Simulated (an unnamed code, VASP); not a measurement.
# Cd2InGaO4 in VASP and in the unnamed code

Contents of INCAR:

```
  PREC = Accurate
  ENCUT = 520
  EDIFF = 1E-6
  ISMEAR = 0
  SIGMA = 0.1
  LREAL = False
  LASPH = True
  NELM = 150
  ALGO = Normal
  ISIF = 2
  LWAVE = False
  LCHARG = True
  ISPIN = 2
  MAGMOM = 0 0 0 0 1 1 1 1
  LORBIT = 11
  GGA = PE
  LELF = True
  LVHAR = True
  NBANDS = 51
```

File KPOINTS:

```
Automatic mesh
0
Gamma
  4 4 4
```

The input POSCAR:

```
Cd2InGaO4
1.0
    4.4502059400      0.0000000000      0.0000000000
    0.0000000000      4.4502059400      0.0000000000
    0.0000000000      0.0000000000      5.3064299900
Cd In Ga O
2 1 1 4
Direct
    0.5000000000      0.5000000000      0.2500000000
    0.5000000000      0.5000000000      0.7500000000
    0.0000000000      0.0000000000      0.0000000000
    0.0000000000      0.0000000000      0.5000000000
    0.5000000000      0.0000000000      0.0000000000
    0.0000000000      0.5000000000      0.0000000000
    0.5000000000      0.0000000000      0.5000000000
    0.0000000000      0.5000000000      0.5000000000
```

Input for the unnamed code:

```yaml
crystal:
  lattice:
    - [4.45020594, 0.0, 0.0]
    - [0.0, 4.45020594, 0.0]
    - [0.0, 0.0, 5.30642999]
  atoms:
    - { symbol: Cd, position: [0.5, 0.5, 0.25] }
    - { symbol: Cd, position: [0.5, 0.5, 0.75] }
    - { symbol: In, position: [0.0, 0.0, 0.0] }
    - { symbol: Ga, position: [0.0, 0.0, 0.5] }
    - { symbol: O, position: [0.5, 0.0, 0.0], spin: 1.0 }
    - { symbol: O, position: [0.0, 0.5, 0.0], spin: 1.0 }
    - { symbol: O, position: [0.5, 0.0, 0.5], spin: 1.0 }
    - { symbol: O, position: [0.0, 0.5, 0.5], spin: 1.0 }
basis:
  ecutwfc: 420
kpoints:
  mp_grid: { grid: [4, 4, 4] }
hamiltonian:
  xc: pbe
scf:
  occupations: { method: gaussian, width: 0.1 }
  lower_state_search: "off"
output:
  forces: true
  stress: true
  eigenvalues: true
  populations: true
magnetization:
  spin_polarized: true
```

Alike in both runs: task single point; functional PBE; k mesh 4 × 4 × 4; occupations gaussian, width 0.1 eV; collinear spin.

```csv
,VASP,unnamed code
version,VASP 6.6.1,unnamed code
potentials or method,"VASP PAW PBE potentials, release 64 (Cd, In_d, Ga_d, O)","scalar-relativistic, plane waves, PAW"
plane-wave cutoff (eV),520,420
valence electrons in the cell,74,90
```

The unnamed code gave:

| Quantity | Value |
| --- | --- |
| gap on the k mesh at the Fermi level (eV) | none |
| pressure (GPa) | 1.3 |
| traceless stress, the component that is largest in VASP (GPa) | 30.68 |
| rms of the force components (eV/Å) | 0.071 |
| net moment per atom (μB) | 0.04 |
| size of the moment on the site where the two differ most (μB) | 0.02 |

**Question.** What did VASP give for the same quantities?

**Answer.** gap on the k mesh at the Fermi level (eV): none; pressure (GPa): 1.9; traceless stress, the component that is largest in VASP (GPa): 30.69; rms of the force components (eV/Å): 0.071; net moment per atom (μB): 0.04; size of the moment on the site where the two differ most (μB): 0.07.

Site moments also hang on the region over which each program counts them. Atom by atom the forces differ by 0.001 eV/Å (rms over components). A gap of «none» marks a metal or a gap that the smearing closes. The functional is the same, so the differences come from potentials, cutoffs and numerics. VASP's potentials hold 74 valence electrons a cell and the unnamed code's 90, so a difference there can come from the potentials and not from the codes. The unnamed code's warnings: seeded moment not kept.

Run times:

- unnamed code: 44 s of wall time on 1 thread of an Intel Xeon at 2.5 GHz (Skylake/Cascade Lake), started by `dft run input.yaml --threads 1 --pin off --max-ram 2560MiB --backend cpu --events-out ev --progress --plain --runs-dir out`.

Each run was timed once on a host shared with other jobs, which can slow it. A run may also have computed things that aren't shown. The unnamed code was a development build.
